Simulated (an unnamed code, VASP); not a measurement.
Ga3BSb2 in VASP and in the unnamed code

```
Ga B Sb
1.0
     3.02935    0.00000    0.00000
     0.00000    3.02935    0.00000
     0.00000    0.00000   13.52984
Ga B Sb
3 1 2
Direct
  0.00000 0.00000 0.90159
  0.00000 0.00000 0.09841
  0.00000 0.00000 0.50000
  0.50000 0.50000 0.00000
  0.50000 0.50000 0.30108
  0.50000 0.50000 0.69892
```

Change from the starting cell: species swapped into the Li3Tl2Cd type (P4/mmm, No. 123).

Alike in both runs: functional PBE; k mesh 6 × 6 × 2; occupations gaussian, width 0.1 eV; no spin polarisation.

The unnamed code relaxed the structure, and its values are those at the end. VASP's run is a single point on that final structure, the one shown.

```csv
,VASP,unnamed code
version,VASP 6.6.1,unnamed code
potentials or method,"VASP PAW PBE potentials, release 64 (Ga_d, B, Sb)","scalar-relativistic, plane waves, PAW"
plane-wave cutoff (eV),520,420
valence electrons in the cell,52,72
```

```csv
,VASP,unnamed code,unnamed code less VASP
gap on the k mesh at the Fermi level (eV),none,none,-
pressure (GPa),0.0,0.0,-0.01
rms of the force components (eV/Å),0.010,0.008,-0.0029
```

A gap of «none» marks a metal or a gap that the smearing closes. VASP's potentials hold 52 valence electrons a cell and the unnamed code's 72, so a difference there can come from the potentials and not from the codes.

Neither program's run includes spin-orbit coupling.

Run times:

- unnamed code: 42 s of wall time on 1 thread of an AMD EPYC 9R45 (Zen 5), started by `dft run input.yaml --threads 1 --pin off --max-ram 2560MiB --backend cpu --events-out ev --progress --plain --runs-dir out`.

Each run was timed once on a host shared with other jobs, which can slow it. The unnamed code's time covers its whole relaxation, of 14 steps. The unnamed code was a development build.
